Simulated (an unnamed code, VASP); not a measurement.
**W4S7 in VASP and in the unnamed code**

```
S W
1.0
     6.32104    0.00000    0.00000
    -3.16052    5.47418    0.00000
     0.00000    0.00000   21.15158
S W
7 4
Direct
  0.16667 0.33333 0.42440
  0.17287 0.83644 0.42629
  0.66356 0.32713 0.42629
  0.66356 0.83644 0.42629
  0.16503 0.83251 0.57419
  0.66749 0.33497 0.57419
  0.66749 0.83251 0.57419
  0.32871 0.17129 0.49991
  0.32871 0.65741 0.49991
  0.84259 0.17129 0.49991
  0.83333 0.66667 0.49992
```

Change from the starting cell: S vacancy, atoms relaxed.

Alike in both runs: functional PBE; dispersion D3(BJ); k mesh 6 × 6 × 1; occupations gaussian, width 0.05 eV; collinear spin.

The unnamed code relaxed the structure, and its values are those at the end. VASP's run is a single point on that final structure, the one shown.

|  | VASP | unnamed code |
| --- | --- | --- |
| version | VASP 6.6.1 | unnamed code |
| potentials or method | VASP PAW PBE potentials, release 64 (S, W_sv) | scalar-relativistic, plane waves, PAW |
| plane-wave cutoff (eV) | 520 | 420 |
| valence electrons in the cell | 98 | 98 |

|  | VASP | unnamed code | unnamed code less VASP |
| --- | --- | --- | --- |
| gap on the k mesh at the Fermi level (eV) | 0.85 | 0.85 | -0.005 |
| rms of the force components (eV/Å) | 0.007 | 0.004 | -0.0025 |
| net moment per atom (μB) | 0.00 | 0.00 | 0.000 |

The unnamed code's warnings: seeded moment not kept.

Spin-orbit coupling is off throughout.

Cost of the runs:

- unnamed code: 76 s of wall time on 4 threads of an Arm Neoverse V2, started by `dft run input.yaml --threads 4 --pin off --max-ram 8847MiB --backend cpu --events-out ev --progress --plain --runs-dir out`.

Each run was timed once on a shared host, so it is rough. The unnamed code's time covers its whole relaxation, of 4 steps. The unnamed code was a development build.
